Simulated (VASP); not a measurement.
TiTe:

```
CELL_PARAMETERS angstrom
0.00000 3.05007 3.05007
3.05007 0.00000 3.05007
3.05007 3.05007 0.00000
ATOMIC_POSITIONS crystal
Ti 0.50000 0.50000 0.50000
Te 0.00000 0.00000 0.00000
```

* Program: VASP 6.6.1
* Task: relaxation of cell and atoms
* Functional: r2SCAN
* Potentials or basis: VASP PAW PBE potentials, release 64 (Ti_sv, Te)
* Cutoff: 550 eV
* k mesh: 8 × 8 × 8
* Occupations: fermi-dirac, width 0.05 eV
* Spin: no spin polarisation

At the start: pressure -11.3 GPa; volume 28.37 Å³/atom.

Where does the relaxation end?

Over 3 steps the energy falls by 257.2 meV/atom and the volume is 22.51 Å³/atom (-20.7 %); space group Fm-3m (No. 225, to 0.05 Å).

Step by step:
```csv
step,energy change (eV),largest force (eV/Å),pressure (GPa),volume (Å³)
1,0.0000,0.0000,-11.33,56.75
2,-0.4479,0.0000,7.13,41.82
3,-0.5143,0.0000,0.00,45.01
```

Final structure:
```
Ti Te
1.0
     0.00000    2.82334    2.82334
     2.82334    0.00000    2.82334
     2.82334    2.82334    0.00000
Ti Te
1 1
Direct
  0.50000 0.50000 0.50000
  0.00000 0.00000 0.00000
```

Caveat: the volume moved by over 15 % at a fixed basis, so the end points are rough; the PAW data sets were made with another functional, which shifts forces and pressure a little.

Time and hardware: the r2SCAN cell relaxation behind this (2 atoms in its input) took 5.2 min of wall time on one MPI rank of Intel Xeon Platinum 8488C (Sapphire Rapids). Command: `mpirun -np 1 vasp_std > vasp.out`. The host was shared with other jobs, which can slow a run.
